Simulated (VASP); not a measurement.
# Mo6CO in VASP: further runs

Mo6CO is run at these levels: PBE; tasks: single point.

Everything below comes from runs of VASP 6.6.1. Logs are shortened: lines on timing, memory, paths and dates and some standing lists are left out, and cuts for length are marked.

## (1) The cell of the first run

The cell holds a slab with vacuum, 8 atoms: a = 4.470 Å, b = 4.470 Å, c = 22.259 Å, α = 90.00°, β = 90.00°, γ = 120.00°.

## (2) Single point, PBE

The input, INCAR:

```
SYSTEM = Mo6CO
PREC = Accurate
ENCUT = 520
EDIFF = 1E-6
ISMEAR = 0
SIGMA = 0.1
LREAL = .False.
LASPH = .True.
NELM = 80
ALGO = Normal
ISIF = 2
LWAVE = .False.
LCHARG = .False.
LDIPOL = .True.
IDIPOL = 3
DIPOL = 0.5 0.5 0.337
GGA = PE
NBANDS = 57
```

The input, KPOINTS:

```
Automatic mesh
0
Gamma
  6 6 1
  0 0 0
```

The input, POSCAR:

```
Mo6CO
1.0
    4.4695355114      0.0000000000      0.0000000000
   -2.2347677557      3.8707312960      0.0000000000
    0.0000000000      0.0000000000     22.2594351375
Mo C O
6 1 1
Direct
    0.6666666667      0.3333333333      0.1796990793
    0.3333333333      0.6666666667      0.2206857490
    0.0000000000      0.0000000000      0.2616724188
    0.6666666667      0.3333333333      0.2990140341
    0.3333333333      0.6666666667      0.3355214634
    0.0000000000      0.0000000000      0.3710532224
    0.1666666667      0.3333333333      0.4910023579
    0.2415879097      0.4831758193      0.5361333085
```

Potentials or basis: VASP PAW PBE potentials, release 64 (Mo_sv, C, O).

Command:

```bash
$ cat potpaw_PBE.64/Mo_sv/POTCAR potpaw_PBE.64/C/POTCAR potpaw_PBE.64/O/POTCAR > POTCAR
$ mpirun -np 1 vasp_std > vasp.out
```

OUTCAR:

```text
SYSTEM = Mo6CO
   PREC = Accurate
   ENCUT = 520
   EDIFF = 1E-6
   ISMEAR = 0
   LREAL = .False.
   LASPH = .True.
   NELM = 80
   ISIF = 2
   GGA = PE

 ion  position               nearest neighbor table
   1  0.667  0.333  0.180-   4 2.66   2 2.74   2 2.74   2 2.74   3 3.16   3 3.16   3 3.16
   2  0.333  0.667  0.221-   5 2.56   1 2.74   1 2.74   1 2.74   3 2.74   3 2.74   3 2.74   4 3.11
                             4 3.11   4 3.11
   3  0.000  0.000  0.262-   6 2.43   4 2.71   4 2.71   4 2.71   2 2.74   2 2.74   2 2.74   5 3.06
                             5 3.06   5 3.06   1 3.16   1 3.16   1 3.16
   4  0.667  0.333  0.299-   1 2.66   5 2.71   5 2.71   5 2.71   3 2.71   3 2.71   3 2.71   6 3.04
                             6 3.04   6 3.04   2 3.11   2 3.11   2 3.11
   5  0.333  0.667  0.336-   2 2.56   6 2.70   6 2.70   6 2.70   4 2.71   4 2.71   4 2.71   3 3.06
                             3 3.06   3 3.06
   6  0.000  0.000  0.371-   3 2.43   5 2.70   5 2.70   5 2.70   4 3.04   4 3.04   4 3.04
   7  0.167  0.333  0.491-   8 1.16
   8  0.242  0.483  0.536-   7 1.16

  LATTYP: Found a hexagonal cell.
 ALAT       =     4.4695355114
 C/A-ratio  =     4.9802569150

  Lattice vectors:

 A1 = (   4.4695355114,   0.0000000000,   0.0000000000)
 A2 = (  -2.2347677557,   3.8707312960,   0.0000000000)
 A3 = (   0.0000000000,   0.0000000000,  22.2594351375)

Analysis of symmetry for initial positions (statically):
=====================================================================
 Subroutine PRICEL returns:
 Original cell was already a primitive cell.

 Routine SETGRP: Setting up the symmetry group for a
 hexagonal supercell.

 Subroutine GETGRP returns: Found  2 space group operations
 (whereof  2 operations were pure point group operations)
 out of a pool of 24 trial point group operations.

The static configuration has the point symmetry C_1h.

Analysis of symmetry for dynamics (positions and initial velocities):
=====================================================================
 Subroutine PRICEL returns:
 Original cell was already a primitive cell.

 Routine SETGRP: Setting up the symmetry group for a
 hexagonal supercell.

 Subroutine GETGRP returns: Found  2 space group operations
 (whereof  2 operations were pure point group operations)
 out of a pool of 24 trial point group operations.

The dynamic configuration has the point symmetry C_1h.

 Subroutine INISYM returns: Found  2 space group operations
 (whereof  2 operations are pure point group operations),
 and found     1 'primitive' translations

----------------------------------------------------------------------------------------

                                     Primitive cell

  volume of cell :     385.0965

  direct lattice vectors                    reciprocal lattice vectors
     4.469535511  0.000000000  0.000000000     0.223736896  0.129174557  0.000000000
    -2.234767756  3.870731296  0.000000000     0.000000000  0.258349114  0.000000000
     0.000000000  0.000000000 22.259435137     0.000000000  0.000000000  0.044924770

  length of vectors
     4.469535511  4.469535511 22.259435137     0.258349114  0.258349114  0.044924770

  position of ions in fractional coordinates (direct lattice)
     0.666666667  0.333333333  0.179699079
     0.333333333  0.666666667  0.220685749
     0.000000000  0.000000000  0.261672419
     0.666666667  0.333333333  0.299014034
     0.333333333  0.666666667  0.335521463
     0.000000000  0.000000000  0.371053222
     0.166666667  0.333333333  0.491002358
     0.241587910  0.483175819  0.536133308

  ion indices of the primitive-cell ions
   primitive index   ion index
                 1           1
                 2           2
                 3           3
                 4           4
                 5           5
                 6           6
                 7           7
                 8           8

----------------------------------------------------------------------------------------

 KPOINTS: Automatic mesh

Automatic generation of k-mesh.
 Grid dimensions read from file:
 generate k-points for:    6    6    1

 Generating k-lattice:

  Cartesian coordinates                     Fractional coordinates (reciprocal lattice)
     0.037289483  0.021529093  0.000000000     0.166666667  0.000000000  0.000000000
     0.000000000  0.043058186  0.000000000     0.000000000  0.166666667  0.000000000
     0.000000000  0.000000000  0.044924770     0.000000000  0.000000000  1.000000000

  Length of vectors
     0.043058186  0.043058186  0.044924770

  Shift w.r.t. Gamma in fractional coordinates (k-lattice)
     0.000000000  0.000000000  0.000000000

 Subroutine IBZKPT returns following result:
 ===========================================

 Found     13 irreducible k-points:

 Following reciprocal coordinates:
            Coordinates               Weight
  0.000000  0.000000  0.000000      1.000000
  0.166667 -0.000000  0.000000      4.000000
  0.000000  0.166667  0.000000      2.000000
  0.333333  0.000000  0.000000      4.000000
  0.000000  0.333333  0.000000      2.000000
  0.500000  0.000000  0.000000      2.000000
  0.000000  0.500000  0.000000      1.000000
  0.166667  0.166667  0.000000      4.000000
 -0.333333  0.166667  0.000000      2.000000
  0.333333  0.166667  0.000000      4.000000
 -0.166667  0.500000  0.000000      4.000000
  0.500000  0.333333  0.000000      4.000000
  0.333333  0.333333  0.000000      2.000000
   k-points           NKPTS =     13   k-points in BZ     NKDIM =     13   number of bands    NBANDS=     57
   number of dos      NEDOS =    301   number of ions     NIONS =      8
   total plane-waves  NPLWV = 217728
   dimension x,y,z NGX =    36 NGY =   36 NGZ =  168
   dimension x,y,z NGXF=    72 NGYF=   72 NGZF=  336
   ions per type =               6   1   1
   NGX,Y,Z   is equivalent  to a cutoff of  13.39, 13.39, 12.55 a.u.
   NGXF,Y,Z  is equivalent  to a cutoff of  26.78, 26.78, 25.09 a.u.
 SYSTEM =  Mo6CO
   PREC   = accura    normal or accurate (medium, high low for compatibility)
   ISTART =      0    job   : 0-new  1-cont  2-samecut
   ICHARG =      2    charge: 1-file 2-atom 10-const
   ISPIN  =      1    spin polarized calculation?
   LNONCOLLINEAR =      F non collinear calculations
   LSORBIT =      F    spin-orbit coupling
   LASPH  =      T    aspherical Exc in radial PAW
   ENCUT  =  520.0 eV  38.22 Ry    6.18 a.u.   8.31  8.31 41.39*2*pi/ulx,y,z
   NELM   =     80;   NELMIN=  2; NELMDL= -5     # of ELM steps
   EDIFF  = 0.1E-05   stopping-criterion for ELM
   LREAL  =      F    real-space projection
   EDIFFG = 0.1E-04   stopping-criterion for IOM
   NSW    =      0    number of steps for IOM
   IBRION =     -1    ionic relax: 0-MD 1-quasi-New 2-CG
   NFREE  =      0    steps in history (QN), initial steepest desc. (CG)
   ISIF   =      2    stress and relaxation
   ISYM   =      2    0-nonsym 1-usesym 2-fastsym
   POTIM  = 0.5000    time-step for ionic-motion
   TEBEG  =    0.0;   TEEND  =   0.0 temperature during run
   PSTRESS=    0.0 pullay stress
   NELECT =      94.0000    total number of electrons
   NUPDOWN=      -1.0000    fix difference up-down
   EMIN   =  10.00;   EMAX   =-10.00  energy-range for DOS
   EFERMI =   0.00;   METHOD = LEGACY
   ISMEAR =     0;   SIGMA  =   0.10  broadening in eV -4-tet -1-fermi 0-gaus
   EFERMI_NEDOS =   21; number of points for ismear=-14 and -15
   IALGO  =     38    algorithm
   IMIX   =      4    mixing-type and parameters
     AMIX     =   0.40;   BMIX     =  1.00
     AMIX_MAG =   1.60;   BMIX_MAG =  1.00
  volume/ion in A,a.u.               =      48.14       324.84
  Fermi-wavevector in a.u.,A,eV,Ry     =   1.023122  1.933421 14.242299  1.046779
  Thomas-Fermi vector in A             =   2.156839
   LORBIT       =      0    0 simple, 1 ext, 2 COOP (PROOUT), +10 PAW based schemes
   GGA     = PE    functional components
   LHFCALC =     F    Hartree Fock is set to
   AEXX    =    0.0000 exact exchange contribution
   IVDW    =     0    specifies the selected vdW correction
   LEPSILON=     F    determine dielectric tensor
   LRPA    =     F    only Hartree local field effects (RPA)
 non-spin polarized calculation
 Gauss-broadening in eV      SIGMA  =   0.10
  energy-cutoff  :      520.00
  volume of cell :      385.10
 maximum number of plane-waves:     10413
 NGX is ok and might be reduce to    36

 dipolmoment           0.000000      0.000000     -0.000951 electrons x Angstroem

 number of electron      94.0000005 magnetization

 dipolmoment           0.000000      0.000000      0.074581 electrons x Angstroem

 Free energy of the ion-electron system (eV)
  ---------------------------------------------------
  ext. energy  EPLUGINS =         0.00000000
  ---------------------------------------------------
  free energy    TOTEN  =       -73.83978012 eV

  energy without entropy =      -73.79125563  energy(sigma->0) =      -73.81551788

 E-fermi :   0.5904     XC(G=0):  -4.9693

 val. band max:        0.5897282282   @ k =   0.3333   0.0000   0.0000
 cond. band min:       0.6137787692   @ k =   0.0000   0.5000   0.0000
 fundamental gap:      0.0240505410
 Fermi energy:         0.5903903800

 k-point     1 :       0.0000    0.0000    0.0000
  band No.  band energies     occupation
      1     -60.5600      2.00000
      2     -60.3268      2.00000
      3     -60.2781      2.00000
      4     -60.2696      2.00000
      5     -60.1170      2.00000
      6     -60.0663      2.00000
[... 49 lines left out ...]
     56       2.5695      0.00000
     57       2.6558      0.00000

 k-point     2 :       0.1667   -0.0000    0.0000
  band No.  band energies     occupation
      1     -60.5385      2.00000
      2     -60.3263      2.00000
      3     -60.2848      2.00000
      4     -60.2695      2.00000
      5     -60.1216      2.00000
      6     -60.0782      2.00000
[... 49 lines left out ...]
     56       2.5214      0.00000
     57       2.6051      0.00000

 k-point     3 :       0.0000    0.1667    0.0000
  band No.  band energies     occupation
      1     -60.5385      2.00000
      2     -60.3263      2.00000
      3     -60.2848      2.00000
      4     -60.2695      2.00000
      5     -60.1216      2.00000
      6     -60.0782      2.00000
[... 534 lines left out ...]
      1     -60.4364      2.00000
      2     -60.3668      2.00000
      3     -60.3200      2.00000
      4     -60.2401      2.00000
      5     -60.1365      2.00000
      6     -60.1224      2.00000
[... 49 lines left out ...]
     56       2.3099      0.00000
     57       2.4107      0.00000

 k-point    13 :       0.3333    0.3333    0.0000
  band No.  band energies     occupation
      1     -60.3961      2.00000
      2     -60.3771      2.00000
      3     -60.3473      2.00000
      4     -60.2305      2.00000
      5     -60.1408      2.00000
      6     -60.1309      2.00000
[... 49 lines left out ...]
     56       2.1532      0.00000
     57       2.2643      0.00000

------------------------ aborting loop because EDIFF is reached ----------------------------------------

 vacuum level on the upper side and lower side of the slab       (xc-potential included)         0.248        -0.519

  FORCE on cell =-STRESS in cart. coord.  units (eV):
  Direction    XX          YY          ZZ          XY          YZ          ZX
  --------------------------------------------------------------------------------------
  -------------------------------------------------------------------------------------
  Total       -5.3501475     -6.0770614     -3.9979061      0.0000000     -1.5437008      0.0000000
  in kB      -22.2590581    -25.2833520    -16.6331160      0.0000000     -6.4225008      0.0000000
  external PRESSURE =     -21.3918421 kB  Pullay stress =       0.0000000 kB

 VOLUME and BASIS-vectors are now :
 -----------------------------------------------------------------------------
  energy-cutoff  :      520.00
  volume of cell :      385.10
      direct lattice vectors                 reciprocal lattice vectors
     4.469535511  0.000000000  0.000000000     0.223736896  0.129174557  0.000000000
    -2.234767756  3.870731296  0.000000000     0.000000000  0.258349114  0.000000000
     0.000000000  0.000000000 22.259435137     0.000000000  0.000000000  0.044924770

 POSITION                                       TOTAL-FORCE (eV/Angst)
 -----------------------------------------------------------------------------------
      2.23477      1.29024      4.00000         0.000000     -0.045512      1.436678
     -0.00000      2.58049      4.91234         0.000000      0.025259     -0.170456
      0.00000      0.00000      5.82468        -0.000000     -0.005908     -1.645325
      2.23477      1.29024      6.65588         0.000000      0.094694     -0.316887
     -0.00000      2.58049      7.46852        -0.000000      0.107968      0.170818
      0.00000      0.00000      8.25944        -0.000000      0.147195      1.163926
      0.00000      1.29024     10.92944        -0.000000      0.234650      0.401241
      0.00000      1.87024     11.93402        -0.000000     -0.558347     -1.039995
 -----------------------------------------------------------------------------------
    total drift:                               -0.000000      0.000129      0.000691

  FREE ENERGIE OF THE ION-ELECTRON SYSTEM (eV)
  ---------------------------------------------------
  free  energy   TOTEN  =       -73.8397801235 eV

  energy  without entropy=      -73.7912556303  energy(sigma->0) =      -73.81551788

 vacuum level on the upper side and lower side of the slab         4.769         3.981
```

Run time: 6.8 min. Hardware: 1 thread of AMD EPYC 9R45 (Zen 5), shared host; peak memory 0.61 GiB.

Results:

* Free energy: -73.8398 eV
* Largest force: 1.645 eV/Å
* Band gap on the k mesh: zero (bands 47 and 48 overlap by 0.03 eV)

Forces in eV/Å, atoms in the order of the input:
```
Mo   0.000 -0.046  1.437
Mo   0.000  0.025 -0.170
Mo   0.000 -0.006 -1.645
Mo   0.000  0.095 -0.317
Mo   0.000  0.108  0.171
Mo   0.000  0.147  1.164
C    0.000  0.235  0.401
O    0.000 -0.558 -1.040
```

## (3) Single point, PBE

The input, INCAR:

```
  PREC = Accurate
  ENCUT = 520
  EDIFF = 1E-6
  ISMEAR = 0
  SIGMA = 0.1
  LREAL = F
  LASPH = T
  NELM = 80
  ALGO = Normal
  ISIF = 2
  LWAVE = F
  LCHARG = F
  LDIPOL = T
  IDIPOL = 3
  DIPOL = 0.5 0.5 0.328
  GGA = PE
  NBANDS = 57
```

The input, KPOINTS:

```
regular mesh
0
Gamma
  6 6 1
```

POSCAR, as its differences from that of step 2:

```diff
@@ -14,3 +14,3 @@
     0.0000000000      0.0000000000      0.3710532224
-    0.1666666667      0.3333333333      0.4910023579
-    0.2415879097      0.4831758193      0.5361333085
+    0.1666666667      0.3333333333      0.4635982483
+    0.2964340661      0.5928681322      0.4896546148
```

Potentials or basis: VASP PAW PBE potentials, release 64 (Mo_sv, C, O).

Command:

```bash
$ cat potpaw_PBE.64/Mo_sv/POTCAR potpaw_PBE.64/C/POTCAR potpaw_PBE.64/O/POTCAR > POTCAR
$ mpirun -np 1 vasp_std > vasp.out
```

It took 7.2 min on 1 thread of AMD EPYC 9R45 (Zen 5), shared host; peak memory 0.61 GiB.

The run converged. Its results:

```yaml
Free_energy: -74.1818 eV
Largest_force: 2.171 eV/Å
Band_gap_on_the_k_mesh: 0.02 eV (least direct gap 0.03 eV)
```

Forces in eV/Å, atoms in the order of the input:
```
Mo   0.000 -0.027  1.443
Mo   0.000 -0.001 -0.038
Mo   0.000  0.071 -2.170
Mo   0.000  0.125 -0.533
Mo   0.000 -0.005  0.310
Mo   0.000  0.081  1.834
C    0.000  0.108 -1.472
O    0.000 -0.352  0.626
```

Levels at points of the mesh, in eV from the valence-band top:
```csv
k point,band 45,band 46,band 47,band 48,band 49,band 50
"(0.00, 0.00, 0.00)",-1.24,-1.23,-0.77,0.24,0.53,0.73
"(0.50, 0.00, 0.00)",-0.74,-0.24,-0.04,0.02,0.16,0.54
"(0.00, 0.50, 0.00)",-0.60,-0.38,0.00,0.03,0.28,0.52
```

(Continued in part 2 of 2.)

The gap in the log of VASP goes by the Fermi energy; the results here count the filled bands.